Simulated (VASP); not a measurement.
# Mn (P6_3/mmc) in VASP: further runs, part 2 of 2

VASP 6.6.1. Earlier steps stand in the parts before.

### 6 Relaxation of shape and atoms at fixed volume, PBE

This run uses another cell than the first one, of 5.35 Å³/atom.

Input file INCAR:

```
PREC = Accurate
ENCUT = 600
EDIFF = 1E-6
ISMEAR = -1
SIGMA = 0.05
LREAL = False
LASPH = True
NELM = 100
ALGO = Normal
ISIF = 4
LWAVE = False
LCHARG = False
GGA = PE
IBRION = 2
NSW = 50
EDIFFG = -0.005
```

Input file KPOINTS:

```
Automatic mesh
0
Gamma
  17 17 9
```

Input file POSCAR:

```
Mn
1.0
    1.9696544582      0.0000000000      0.0000000000
   -0.9848272291      1.7057707975      0.0000000000
    0.0000000000      0.0000000000      3.1864906150
Mn
2
Direct
    0.3333333333      0.6666666667      0.2500000000
    0.6666666667      0.3333333333      0.7500000000
```

Potentials or basis: VASP PAW PBE potentials, release 64 (Mn_pv).

The run is started by

```
$ cat potpaw_PBE.64/Mn_pv/POTCAR > POTCAR
$ mpirun -np 1 vasp_std > vasp.out
```

OUTCAR:

```text
PREC = Accurate
   ENCUT = 600
   EDIFF = 1E-6
   ISMEAR = -1
   LREAL = False
   LASPH = True
   NELM = 100
   ISIF = 4
   GGA = PE
   IBRION = 2
   NSW = 50
   EDIFFG = -0.005

 ion  position               nearest neighbor table
   1  0.333  0.667  0.250-   2 1.96   2 1.96   2 1.96   2 1.96   2 1.96   2 1.96   2 2.78   2 2.78
                             2 2.78   2 2.78   2 2.78   2 2.78
   2  0.667  0.333  0.750-   1 1.96   1 1.96   1 1.96   1 1.96   1 1.96   1 1.96   1 2.78   1 2.78
                             1 2.78   1 2.78   1 2.78   1 2.78

  LATTYP: Found a hexagonal cell.
 ALAT       =     1.9696544582
 C/A-ratio  =     1.6177916902

  Lattice vectors:

 A1 = (   1.9696544582,   0.0000000000,   0.0000000000)
 A2 = (  -0.9848272291,   1.7057707975,   0.0000000000)
 A3 = (   0.0000000000,   0.0000000000,   3.1864906150)

Analysis of symmetry for initial positions (statically):
=====================================================================
 Subroutine PRICEL returns:
 Original cell was already a primitive cell.

 Routine SETGRP: Setting up the symmetry group for a
 hexagonal supercell.

 Subroutine GETGRP returns: Found 24 space group operations
 (whereof 12 operations were pure point group operations)
 out of a pool of 24 trial point group operations.

The static configuration has the point symmetry D_3d.
 The point group associated with its full space group is D_6h.

Analysis of symmetry for dynamics (positions and initial velocities):
=====================================================================
 Subroutine PRICEL returns:
 Original cell was already a primitive cell.

 Routine SETGRP: Setting up the symmetry group for a
 hexagonal supercell.

 Subroutine GETGRP returns: Found 24 space group operations
 (whereof 12 operations were pure point group operations)
 out of a pool of 24 trial point group operations.

The dynamic configuration has the point symmetry D_3d.
[... 129 lines left out ...]
   LEPSILON=     F    determine dielectric tensor
   LRPA    =     F    only Hartree local field effects (RPA)
 conjugate gradient relaxation of ions
 non-spin polarized calculation
  energy-cutoff  :      600.00
  volume of cell :       10.71
 maximum number of plane-waves:       373
 NGX is ok and might be reduce to    16
   NGX =  7   NGY =  7   NGZ = 13

--------------------------------------- Ionic step        1  -------------------------------------------

 number of electron      25.9999999 magnetization

 Free energy of the ion-electron system (eV)
  ---------------------------------------------------
  ext. energy  EPLUGINS =         0.00000000
  ---------------------------------------------------
  free energy    TOTEN  =        -2.19168832 eV

  energy without entropy =       -2.18478333  energy(sigma->0) =       -2.18823582

------------------------ aborting loop because EDIFF is reached ----------------------------------------

  FORCE on cell =-STRESS in cart. coord.  units (eV):
  Direction    XX          YY          ZZ          XY          YZ          ZX
  --------------------------------------------------------------------------------------
  -------------------------------------------------------------------------------------
  Total       58.2040704     58.2040704     57.2794834      0.0000000      0.0000000      0.0000000
  in kB     8710.4497059   8710.4497061   8572.0819146      0.0000000      0.0000000      0.0000000
  external PRESSURE =    8664.3271089 kB  Pullay stress =       0.0000000 kB
[... 59 lines left out ...]
--------------------------------------- Ionic step        3  -------------------------------------------

 number of electron      26.0000003 magnetization

 Free energy of the ion-electron system (eV)
  ---------------------------------------------------
  ext. energy  EPLUGINS =         0.00000000
  ---------------------------------------------------
  free energy    TOTEN  =        -2.19347594 eV

  energy without entropy =       -2.18667587  energy(sigma->0) =       -2.19007591

 E-fermi :  24.1954     XC(G=0): -18.7713

 val. band max:       24.1799915632   @ k =   0.1765   0.1765   0.0000
 cond. band min:      24.1959748063   @ k =   0.3529   0.0000   0.1111
 fundamental gap:      0.0159832430
 Fermi energy:        24.1954155037

 k-point     1 :       0.0000    0.0000    0.0000
  band No.  band energies     occupation
      1     -28.1641      2.00000
      2     -22.9690      2.00000
      3     -22.9690      2.00000
      4     -22.2455      2.00000
      5     -22.2455      2.00000
      6     -22.1496      2.00000
[... 457 lines left out ...]
      4     -23.8226      2.00000
      5     -23.0585      2.00000
      6     -22.8371      2.00000
[... 9 lines left out ...]
     16      28.3910      0.00000
     17      28.4652      0.00000

 [... further k-points ...]

------------------------ aborting loop because EDIFF is reached ----------------------------------------

  FORCE on cell =-STRESS in cart. coord.  units (eV):
  Direction    XX          YY          ZZ          XY          YZ          ZX
  --------------------------------------------------------------------------------------
  -------------------------------------------------------------------------------------
  Total       57.8610243     57.8610243     57.8529482      0.0000000      0.0000000     -0.0000000
  in kB     8659.1116203   8659.1116207   8657.9029943      0.0000000      0.0000000     -0.0000000
  external PRESSURE =    8658.7087451 kB  Pullay stress =       0.0000000 kB
[... 17 lines left out ...]
  FREE ENERGIE OF THE ION-ELECTRON SYSTEM (eV)
  ---------------------------------------------------
  free  energy   TOTEN  =        -2.1934759395 eV

  energy  without entropy=       -2.1866758709  energy(sigma->0) =       -2.19007591

 reached required accuracy - stopping structural energy minimisation
```

OSZICAR:

```text
N       E                     dE             d eps       ncg     rms          rms(c)
DAV:   1     0.230731775184E+03    0.23073E+03   -0.16513E+04  5834   0.263E+03
DAV:   2     0.447153257195E+01   -0.22626E+03   -0.22192E+03  5661   0.537E+02
[... 21 lines left out ...]
DAV:   1    -0.223693358828E+01   -0.58820E-01   -0.14650E+00  5666   0.137E+01    0.158E+00
DAV:   2    -0.220518864600E+01    0.31745E-01   -0.74951E-02  5689   0.416E+00    0.835E-01
DAV:   3    -0.219333232720E+01    0.11856E-01   -0.32147E-02  6918   0.196E+00    0.189E-01
DAV:   4    -0.219345747939E+01   -0.12515E-03   -0.22934E-03  5622   0.766E-01    0.110E-01
DAV:   5    -0.219347432029E+01   -0.16841E-04   -0.56072E-05  6001   0.109E-01    0.295E-02
DAV:   6    -0.219347642058E+01   -0.21003E-05   -0.46339E-06  4954   0.326E-02    0.741E-03
DAV:   7    -0.219347593945E+01    0.48113E-06   -0.64668E-07  2805   0.106E-02
   3 F= -.21934759E+01 E0= -.21900759E+01  d E =-.178762E-02
```

Wall time 50 s (1 thread of AMD EPYC 7R13 (Zen 3), shared host); peak memory 0.12 GiB.

The run converged, but its numbers aren't listed here, since they failed a check.

Caveat: atoms lie so close that the PAW spheres overlap strongly, which falsifies energies and pressures; the run has no spin polarisation.
